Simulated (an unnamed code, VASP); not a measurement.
## One calculation of BaTiO3, two programs

File POSCAR:

```
BaTiO3
1.0
    3.9940959546     -0.0966571221      0.0000000000
   -0.0966571221      3.9940959546      0.0000000000
    0.0000000000      0.0000000000      3.9940959546
Ba Ti O
1 1 3
Direct
    0.5000000000      0.5000000000      0.5000000000
    0.0000000000      0.0000000000      0.0000000000
    0.5000000000      0.0000000000      0.0000000000
    0.0000000000      0.5000000000      0.0000000000
    0.0000000000      0.0000000000      0.5000000000
```

File INCAR.step1:

```
PREC = Accurate
ENCUT = 520
EDIFF = 1E-5
ISMEAR = 0
SIGMA = 0.01
LREAL = F
LASPH = T
NELM = 100
ALGO = Normal
ISIF = 2
LWAVE = T
LCHARG = F
GGA = PE
NBANDS = 28
KPAR = 2
```

File INCAR.step2:

```
PREC = Accurate
ENCUT = 520
EDIFF = 1E-7
ISMEAR = 0
SIGMA = 0.01
LREAL = F
LASPH = T
NELM = 100
ALGO = Normal
ISIF = 2
LWAVE = F
LCHARG = F
GGA = PE
LHFCALC = T
HFSCREEN = 0.2079
PRECFOCK = Fast
ISTART = 1
NBANDS = 28
KPAR = 2
```

KPOINTS

```
Automatic mesh
0
Gamma
  4 4 4
```

Input for the unnamed code:

```yaml
crystal:
  lattice:
    - [3.9940959546, -0.0966571221, 0.0]
    - [-0.0966571221, 3.9940959546, 0.0]
    - [0.0, 0.0, 3.9940959546]
  atoms:
    - { symbol: Ba, position: [0.5, 0.5, 0.5] }
    - { symbol: Ti, position: [0.0, 0.0, 0.0] }
    - { symbol: O, position: [0.5, 0.0, 0.0] }
    - { symbol: O, position: [0.0, 0.5, 0.0] }
    - { symbol: O, position: [0.0, 0.0, 0.5] }
kpoints:
  mp_grid: { grid: [4, 4, 4] }
  band_path:
    path: [[0.0, 0.0, 0.0], [0.0, 0.5, 0.0], [0.5, 0.5, 0.0], [0.5, 0.5, 0.5]]
    npoints: 1
hamiltonian:
  xc: hse06
scf:
  occupations: { method: fixed }
  n_extra_bands: 5
output:
  forces: true
  stress: true
  eigenvalues: true
  write_density: true
  write_potential: true
  elf: true
  volumetric_format: npy
```

Change from the starting cell: shear_xy strain -4.8%.

Alike in both runs: task single point; functional HSE06; k mesh 4 × 4 × 4; no spin polarisation.

|  | VASP | unnamed code |
| --- | --- | --- |
| version | VASP 6.6.1 | unnamed code |
| potentials or method | VASP PAW PBE potentials, release 64 (Ba_sv, Ti_sv, O) | plane waves, PAW |
| plane-wave cutoff (eV) | 520 | 420 |
| occupations | gaussian, width 0.01 eV | fixed |
| valence electrons in the cell | 40 | 40 |

The unnamed code gave:

- gap on the k mesh at the Fermi level (eV): 3.02
- pressure (GPa): -2.1
- traceless stress, the component that is largest in VASP (GPa): 6.55

Task: What did VASP give for the same quantities?

Result: gap on the k mesh at the Fermi level (eV): 2.98; pressure (GPa): -0.3; traceless stress, the component that is largest in VASP (GPa): 6.73.

The unnamed code's warnings: stress exchange threshold loose, stress scf threshold loose.

Spin-orbit coupling is off throughout.

Cost of the runs:

- unnamed code: 23 s of wall time on 4 threads of an Intel Xeon Platinum 8488C (Sapphire Rapids), started by `dft run input.yaml --threads 4 --pin off --max-ram 5529MiB --backend cpu --events-out ev --progress --plain --runs-dir out`.

Each time is that of a single run on a shared host, so it is rough. A time includes anything else that the run computed. The unnamed code was a development build.
